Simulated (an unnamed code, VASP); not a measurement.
**NbTe in VASP and in the unnamed code**

The input POSCAR:

```
NbTe
1.0
    3.7029743866      0.0000000000      0.0000000000
   -1.8514871933      3.2068698884      0.0000000000
    0.0000000000      0.0000000000      3.6942110000
Te Nb
1 1
Direct
    0.6666666667      0.3333333333      0.0000000000
    0.0000000000      0.0000000000      0.5000000000
```

File INCAR.step1:

```
SYSTEM = NbTe
PREC = Accurate
ENCUT = 590
EDIFF = 1E-5
ISMEAR = -1
SIGMA = 0.05
LREAL = .FALSE.
LASPH = .TRUE.
NELM = 120
ALGO = Normal
LWAVE = .TRUE.
LCHARG = .FALSE.
GGA = PE
NBANDS = 16
GGA_COMPAT = .FALSE.
IBRION = 2
ISIF = 3
EDIFFG = -0.005
NELMIN = 4
NSW = 100
KPAR = 8
```

Contents of INCAR.step2:

```
SYSTEM = NbTe
PREC = Accurate
ENCUT = 590
EDIFF = 1E-7
ISMEAR = -1
SIGMA = 0.05
LREAL = .FALSE.
LASPH = .TRUE.
NELM = 120
ALGO = Normal
ISIF = 3
LWAVE = .FALSE.
LCHARG = .FALSE.
GGA = PE
LHFCALC = .TRUE.
AEXX = 1.0
ALDAC = 0.0
AGGAC = 0.0
PRECFOCK = Normal
IBRION = 2
NSW = 60
EDIFFG = -0.01
ISTART = 1
GGA_COMPAT = .FALSE.
NELMIN = 4
KPAR = 8
```

File KPOINTS:

```
regular mesh
0
G
  4 4 4
  0 0 0
```

The input input:

```
crystal:
  lattice:
    - [3.7029743866, 0.0, 0.0]
    - [-1.8514871933, 3.2068698884, 0.0]
    - [0.0, 0.0, 3.694211]
  atoms:
    - { symbol: Te, position: [0.6666666667, 0.3333333333, 0.0] }
    - { symbol: Nb, position: [0.0, 0.0, 0.5] }
hamiltonian:
  xc: hf
  pseudopotentials: { kind: paw }
kpoints:
  mp_grid: { grid: [4, 4, 4] }
scf:
  occupations: { method: fermi_dirac, width: 0.05 }
output:
  forces: true
  stress: true
  eigenvalues: true
  write_density: true
  write_potential: true
  elf: true
  volumetric_format: npy
relax:
  f_tol: 0.01
  max_steps: 40
  cell: { stress_tol: 0.05 }
```

Alike in both runs: task relaxation of cell and atoms; functional HF; k mesh 4 × 4 × 4; occupations fermi-dirac, width 0.05 eV; no spin polarisation.

|  | VASP | unnamed code |
| --- | --- | --- |
| version | VASP 6.6.1 | unnamed code |
| potentials or method | VASP PAW PBE potentials, release 64 (Te, Nb_sv) | unnamed-code PAW |
| plane-wave cutoff (eV) | 590 | 420 |
| valence electrons in the cell | 19 | 29 |

```tsv
	VASP	unnamed code	unnamed code less VASP
relaxed volume (Å³/atom)	21.26	21.90	+0.648
relaxed length of the cell vector where the two differ most in proportion (Å)	3.640	3.680	+0.0399
```

VASP's potentials were made for PBE, not for HF. VASP's potentials hold 19 valence electrons a cell and the unnamed code's 29, so a difference there can come from the potentials and not from the codes.

The k mesh is coarse, so the values compare programs but aren't converged. Neither program's run includes spin-orbit coupling. Noted on the unnamed code's run: the plane-wave basis is chosen anew once the cell has moved, so the energies of steps on either side of that aren't comparable.

Run times:

- unnamed code: 26 s of wall time on 1 NVIDIA H100 GPU, with 2 threads of an AMD EPYC 7R13 (Zen 3).

Each run was timed once on a host shared with other jobs, which can slow it. The unnamed code's time covers its whole relaxation, of 4 steps. The unnamed code was a development build.
